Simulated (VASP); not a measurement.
# MgSi64 (a cell with a defect) in VASP: a series of runs, part 2 of 2

VASP 6.6.1. The steps go on from the part before.

**3. Relaxation of the atoms, PBE**

Input file INCAR:

```
SYSTEM = MgSi64
PREC = Accurate
ENCUT = 520
EDIFF = 1E-6
ISMEAR = 0
SIGMA = 0.01
LREAL = Auto
LASPH = .True.
NELM = 80
ALGO = Normal
ISIF = 2
LWAVE = .False.
LCHARG = .False.
GGA = PE
IBRION = 2
NSW = 80
EDIFFG = -0.01
LUSENCCL = .False.
```

Input file KPOINTS:

```
Automatic mesh
0
Gamma
  2 2 2
  0.5 0.5 0.5
```

Input file POSCAR:

```
MgSi64
1.0
   10.8620000000      0.0000000000      0.0000000000
    0.0000000000     10.8620000000      0.0000000000
    0.0000000000      0.0000000000     10.8620000000
Mg Si
1 64
Direct
    0.8750000000      0.8750000000      0.8750000000
    0.0000000000      0.0000000000      0.0000000000
    0.0000000000      0.2500000000      0.2500000000
    0.2500000000      0.0000000000      0.2500000000
    0.2500000000      0.2500000000      0.0000000000
    0.1250000000      0.1250000000      0.1250000000
    0.1250000000      0.3750000000      0.3750000000
    0.3750000000      0.1250000000      0.3750000000
    0.3750000000      0.3750000000      0.1250000000
    0.0000000000      0.0000000000      0.5000000000
    0.0000000000      0.2500000000      0.7500000000
    0.2500000000      0.0000000000      0.7500000000
    0.2500000000      0.2500000000      0.5000000000
    0.1250000000      0.1250000000      0.6250000000
    0.1250000000      0.3750000000      0.8750000000
    0.3750000000      0.1250000000      0.8750000000
    0.3750000000      0.3750000000      0.6250000000
    0.0000000000      0.5000000000      0.0000000000
    0.0000000000      0.7500000000      0.2500000000
    0.2500000000      0.5000000000      0.2500000000
    0.2500000000      0.7500000000      0.0000000000
    0.1250000000      0.6250000000      0.1250000000
    0.1250000000      0.8750000000      0.3750000000
    0.3750000000      0.6250000000      0.3750000000
    0.3750000000      0.8750000000      0.1250000000
    0.0000000000      0.5000000000      0.5000000000
    0.0000000000      0.7500000000      0.7500000000
    0.2500000000      0.5000000000      0.7500000000
    0.2500000000      0.7500000000      0.5000000000
    0.1250000000      0.6250000000      0.6250000000
    0.1250000000      0.8750000000      0.8750000000
    0.3750000000      0.6250000000      0.8750000000
    0.3750000000      0.8750000000      0.6250000000
    0.5000000000      0.0000000000      0.0000000000
    0.5000000000      0.2500000000      0.2500000000
    0.7500000000      0.0000000000      0.2500000000
    0.7500000000      0.2500000000      0.0000000000
    0.6250000000      0.1250000000      0.1250000000
    0.6250000000      0.3750000000      0.3750000000
    0.8750000000      0.1250000000      0.3750000000
    0.8750000000      0.3750000000      0.1250000000
    0.5000000000      0.0000000000      0.5000000000
    0.5000000000      0.2500000000      0.7500000000
    0.7500000000      0.0000000000      0.7500000000
    0.7500000000      0.2500000000      0.5000000000
    0.6250000000      0.1250000000      0.6250000000
    0.6250000000      0.3750000000      0.8750000000
    0.8750000000      0.1250000000      0.8750000000
    0.8750000000      0.3750000000      0.6250000000
    0.5000000000      0.5000000000      0.0000000000
    0.5000000000      0.7500000000      0.2500000000
    0.7500000000      0.5000000000      0.2500000000
    0.7500000000      0.7500000000      0.0000000000
    0.6250000000      0.6250000000      0.1250000000
    0.6250000000      0.8750000000      0.3750000000
    0.8750000000      0.6250000000      0.3750000000
    0.8750000000      0.8750000000      0.1250000000
    0.5000000000      0.5000000000      0.5000000000
    0.5000000000      0.7500000000      0.7500000000
    0.7500000000      0.5000000000      0.7500000000
    0.7500000000      0.7500000000      0.5000000000
    0.6250000000      0.6250000000      0.6250000000
    0.6250000000      0.8750000000      0.8750000000
    0.8750000000      0.6250000000      0.8750000000
    0.8750000000      0.8750000000      0.6250000000
```

Potentials or basis: VASP PAW PBE potentials, release 64 (Mg, Si).

On the command line:

```bash
$ cat potpaw_PBE.64/Mg/POTCAR potpaw_PBE.64/Si/POTCAR > POTCAR
$ mpirun -np 1 vasp_std > vasp.out
```

It took 4.2 min on 1 × NVIDIA H100 80GB with 1 thread of Intel Xeon Platinum 8481C at 2.70GHz (Sapphire Rapids), shared host; peak memory 1.7 GiB.

Results (log left out):

| Item | Value |
| --- | --- |
| Free energy | -346.1020 eV |
| Energy gained by relaxing | 11.4 meV/atom |
| Ionic steps | 10 |
| Pressure after relaxing | 2.6 GPa |
| Largest force after relaxing | 0.007 eV/Å |

Forces in eV/Å, atoms in the order of the input:
```
Mg   0.000  0.000  0.000
Si  -0.001 -0.001 -0.001
Si   0.002 -0.002 -0.002
Si  -0.002  0.002 -0.002
Si  -0.002 -0.002  0.002
Si   0.002  0.002  0.002
Si  -0.001  0.000  0.000
Si   0.000 -0.001  0.000
Si   0.000  0.000 -0.001
Si  -0.004 -0.004  0.005
Si  -0.004 -0.005  0.004
Si  -0.005 -0.004  0.004
Si  -0.003 -0.003  0.003
Si  -0.003 -0.003  0.003
Si  -0.005  0.000  0.000
Si   0.000 -0.005  0.000
Si   0.000  0.000  0.001
Si  -0.004  0.005 -0.004
Si  -0.004  0.004 -0.005
Si  -0.003  0.003 -0.003
Si  -0.005  0.004 -0.004
Si  -0.003  0.003 -0.003
Si  -0.005  0.000  0.000
Si   0.000  0.001  0.000
Si   0.000  0.000 -0.005
Si   0.002  0.002  0.002
Si  -0.001  0.001  0.001
Si  -0.002  0.002 -0.002
Si  -0.002 -0.002  0.002
Si   0.002 -0.002 -0.002
Si  -0.004  0.000  0.000
Si   0.000  0.005  0.000
Si   0.000  0.000  0.005
Si   0.005 -0.004 -0.004
Si   0.003 -0.003 -0.003
Si   0.004 -0.004 -0.005
Si   0.004 -0.005 -0.004
Si   0.003 -0.003 -0.003
Si   0.001  0.000  0.000
Si   0.000 -0.005  0.000
Si   0.000  0.000 -0.005
Si   0.002  0.002  0.002
Si   0.002 -0.002 -0.002
Si   0.001 -0.001  0.001
Si  -0.002 -0.002  0.002
Si  -0.002  0.002 -0.002
Si   0.005  0.000  0.000
Si   0.000 -0.004  0.000
Si   0.000  0.000  0.005
Si   0.002  0.002  0.002
Si   0.002 -0.002 -0.002
Si  -0.002  0.002 -0.002
Si   0.001  0.001 -0.001
Si  -0.002 -0.002  0.002
Si   0.005  0.000  0.000
Si   0.000  0.005  0.000
Si   0.000  0.000 -0.004
Si   0.003  0.003  0.003
Si   0.005  0.004  0.004
Si   0.004  0.005  0.004
Si   0.004  0.004  0.005
Si   0.003  0.003  0.003
Si   0.004  0.000  0.000
Si   0.000  0.004  0.000
Si   0.000  0.000  0.004
```

The path:
| step | energy change (eV) | largest force (eV/Å) | pressure (GPa) |
| --- | --- | --- | --- |
| 1 | 0.0000 | 2.0738 | 2.97 |
| 2 | -0.4891 | 1.0285 | 2.74 |
| 3 | -0.4894 | 1.0528 | 2.74 |
| 4 | -0.6668 | 0.4222 | 2.69 |
| 5 | -0.7136 | 0.1843 | 2.66 |
| 6 | -0.7351 | 0.0569 | 2.64 |
| 7 | -0.7353 | 0.0597 | 2.64 |
| 8 | -0.7382 | 0.0246 | 2.64 |
| 9 | -0.7386 | 0.0285 | 2.63 |
| 10 | -0.7395 | 0.0073 | 2.63 |

Final structure:
```cif
data_structure
_symmetry_space_group_name_H-M 'P 1'
_symmetry_Int_Tables_number 1
_cell_length_a 10.8620
_cell_length_b 10.8620
_cell_length_c 10.8620
_cell_angle_alpha 90.000
_cell_angle_beta 90.000
_cell_angle_gamma 90.000
_cell_volume 1281.53
loop_
_atom_site_label
_atom_site_type_symbol
_atom_site_fract_x
_atom_site_fract_y
_atom_site_fract_z
_atom_site_occupancy
Mg1 Mg 0.87500 0.87500 0.87500 1
Si1 Si 0.00782 0.00782 0.00782 1
Si2 Si 0.99880 0.25204 0.25204 1
Si3 Si 0.25204 0.99880 0.25204 1
Si4 Si 0.25204 0.25204 0.99880 1
Si5 Si 0.13168 0.13168 0.13168 1
Si6 Si 0.12547 0.37500 0.37500 1
Si7 Si 0.37500 0.12547 0.37500 1
Si8 Si 0.37500 0.37500 0.12547 1
Si9 Si 0.00068 0.00068 0.49875 1
Si10 Si 0.00068 0.25125 0.74932 1
Si11 Si 0.25125 0.00068 0.74932 1
Si12 Si 0.25032 0.25032 0.49968 1
Si13 Si 0.12524 0.12524 0.62476 1
Si14 Si 0.12494 0.37500 0.87500 1
Si15 Si 0.37500 0.12494 0.87500 1
Si16 Si 0.37500 0.37500 0.62453 1
Si17 Si 0.00068 0.49875 0.00068 1
Si18 Si 0.00068 0.74932 0.25125 1
Si19 Si 0.25032 0.49968 0.25032 1
Si20 Si 0.25125 0.74932 0.00068 1
Si21 Si 0.12524 0.62476 0.12524 1
Si22 Si 0.12494 0.87500 0.37500 1
Si23 Si 0.37500 0.62453 0.37500 1
Si24 Si 0.37500 0.87500 0.12494 1
Si25 Si 0.99880 0.49796 0.49796 1
Si26 Si 0.00782 0.74218 0.74218 1
Si27 Si 0.25204 0.49796 0.75120 1
Si28 Si 0.25204 0.75120 0.49796 1
Si29 Si 0.13168 0.61832 0.61832 1
Si30 Si 0.12880 0.87500 0.87500 1
Si31 Si 0.37500 0.62506 0.87500 1
Si32 Si 0.37500 0.87500 0.62506 1
Si33 Si 0.49875 0.00068 0.00068 1
Si34 Si 0.49968 0.25032 0.25032 1
Si35 Si 0.74932 0.00068 0.25125 1
Si36 Si 0.74932 0.25125 0.00068 1
Si37 Si 0.62476 0.12524 0.12524 1
Si38 Si 0.62453 0.37500 0.37500 1
Si39 Si 0.87500 0.12494 0.37500 1
Si40 Si 0.87500 0.37500 0.12494 1
Si41 Si 0.49796 0.99880 0.49796 1
Si42 Si 0.49796 0.25204 0.75120 1
Si43 Si 0.74218 0.00782 0.74218 1
Si44 Si 0.75120 0.25204 0.49796 1
Si45 Si 0.61832 0.13168 0.61832 1
Si46 Si 0.62506 0.37500 0.87500 1
Si47 Si 0.87500 0.12880 0.87500 1
Si48 Si 0.87500 0.37500 0.62506 1
Si49 Si 0.49796 0.49796 0.99880 1
Si50 Si 0.49796 0.75120 0.25204 1
Si51 Si 0.75120 0.49796 0.25204 1
Si52 Si 0.74218 0.74218 0.00782 1
Si53 Si 0.61832 0.61832 0.13168 1
Si54 Si 0.62506 0.87500 0.37500 1
Si55 Si 0.87500 0.62506 0.37500 1
Si56 Si 0.87500 0.87500 0.12880 1
Si57 Si 0.49968 0.49968 0.49968 1
Si58 Si 0.49875 0.74932 0.74932 1
Si59 Si 0.74932 0.49875 0.74932 1
Si60 Si 0.74932 0.74932 0.49875 1
Si61 Si 0.62476 0.62476 0.62476 1
Si62 Si 0.62120 0.87500 0.87500 1
Si63 Si 0.87500 0.62120 0.87500 1
Si64 Si 0.87500 0.87500 0.62120 1
```

Levels at points of the mesh, in eV from the Fermi level:
| k point | band 127 | band 128 | band 129 | band 130 | band 131 | band 132 |
| --- | --- | --- | --- | --- | --- | --- |
| (0.25, 0.25, 0.25) | -1.09 | -1.09 | -0.07 | 0.05 | 0.05 | 0.43 |
